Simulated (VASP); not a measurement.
Input of a VASP 6.6.1 run:

Contents of INCAR:

```
ALGO     = Normal         # electronic algorithm
EDIFF    = 1E-7           # SCF threshold, eV
ENCUT    = 520            # plane-wave cutoff, eV
GGA      = PS             # functional
ISIF     = 2              # what is computed and relaxed
ISMEAR   = 0              # smearing method
LASPH    = True           # aspherical terms in the spheres
LCHARG   = True           # write CHGCAR
LELF     = True           # ELF
LREAL    = False          # projectors in reciprocal space
LVHAR    = True         
LWAVE    = False          # write WAVECAR
NBANDS   = 26             # bands
NELM     = 60             # most SCF steps
PREC     = Accurate       # precision mode
SIGMA    = 0.1            # smearing width, eV
```

KPOINTS

```
k-points
0
Gamma
  12 12 12
```

Contents of POSCAR:

```
FeCo3
1.0
    3.6498355088      0.0000000000      0.0000000000
    0.0000000000      3.6498355088      0.0000000000
    0.0000000000      0.0000000000      3.6498355088
Fe Co
1 3
Direct
    0.0000000000      0.0000000000      0.0000000000
    0.5000000000      0.5000000000      0.0000000000
    0.5000000000      0.0000000000      0.5000000000
    0.0000000000      0.5000000000      0.5000000000
```

Potentials or basis: VASP PAW PBE potentials, release 64 (Fe, Co).

Command:

```console
$ cat potpaw_PBE.64/Fe/POTCAR potpaw_PBE.64/Co/POTCAR > POTCAR
$ mpirun -np 1 vasp_std > vasp.out
```

**Question.** Predict the band gap on the k mesh.

**Answer.** Zero (an odd number of electrons rules out a gap without spin polarisation).

**Question.** Estimate the pressure.

**Answer.** -37.7 GPa.

Caveat: the cell stands under tension; the PAW data sets were made with another functional, which shifts forces and pressure a little; the run has no spin polarisation. Spin polarisation is off, so any magnetic state and its effect on volume and gap are missing.

Cost: the PBEsol single point behind this (4 atoms in its input) took 46 s (wall time) on one MPI rank of Intel Xeon 6975P-C (Granite Rapids). The host was shared with other jobs.
